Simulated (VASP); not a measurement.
## CrPdN2: single point with PBE

CrPdN2:

```
CELL_PARAMETERS angstrom
2.59478 0.00000 0.00000
0.00000 2.59478 0.00000
0.00000 0.00000 5.65187
ATOMIC_POSITIONS crystal
Cr 0.00000 0.00000 0.00000
Pd 0.00000 0.00000 0.50000
N 0.50000 0.50000 0.18247
N 0.50000 0.50000 0.81753
```

The cell was generated, and may not be a known phase.

```
Program                : VASP 6.6.1
Task                   : single point
Functional             : PBE
Potentials or basis    : VASP PAW PBE potentials, release 64 (Cr_pv, Pd, N)
Cutoff                 : 600 eV
k mesh                 : 5 × 5 × 3
Occupations            : gaussian, width 0.15 eV
Spin                   : collinear spin, ferromagnetic start
Starting moments       : [3.0, 0.0, 0.0, 0.0] μB
Dipole correction      : no
Further INCAR settings : ALGO = Normal; EDIFF = 1e-06; NBANDS = 28
```

```
Pressure                                              : -0.6 GPa
Largest force                                         : 0.016 eV/Å
Net moment                                            : 0.29 μB per cell
Site moments                                          : Cr +0.04; Pd +0.20; N +0.02 μB
Valence electrons inside the program's atomic spheres : Cr 10.95; Pd 9.35; N 3.55
```

Forces on the atoms (eV/Å):
```
Cr   0.000  0.000  0.000
Pd   0.000  0.000  0.000
N    0.000  0.000  0.016
N    0.000  0.000 -0.016
```

Stress tensor (GPa, compression positive):
```
-0.53  0.00  0.00
 0.00 -0.53  0.00
 0.00  0.00 -0.84
```

Levels at points of the mesh, in eV from the Fermi level:
Spin up:
```tsv
k point	band 13	band 14	band 15	band 16	band 17	band 18	band 19	band 20
(0.00, 0.00, 0.00)	-1.18	-0.72	-0.72	-0.56	-0.31	0.43	0.87	3.16
```
Spin down:
| k point | band 11 | band 12 | band 13 | band 14 | band 15 | band 16 | band 17 | band 18 | band 19 | band 20 |
| --- | --- | --- | --- | --- | --- | --- | --- | --- | --- | --- |
| (0.00, 0.00, 0.00) | -2.92 | -1.15 | -1.15 | -0.62 | -0.62 | -0.52 | -0.22 | 0.46 | 0.95 | 3.23 |

Wall time 68 s on 1 thread of Intel Xeon 8481C (shared host), peak memory 0.2 GiB.

Caveat: the k points lie up to 0.48 Å⁻¹ apart; an empty level that is flat over the whole mesh can mark a ghost state of the potentials, or a narrow d or f band. With open d or f shells a metallic result of PBE can be an artefact of self-interaction; +U or a hybrid may open a gap.
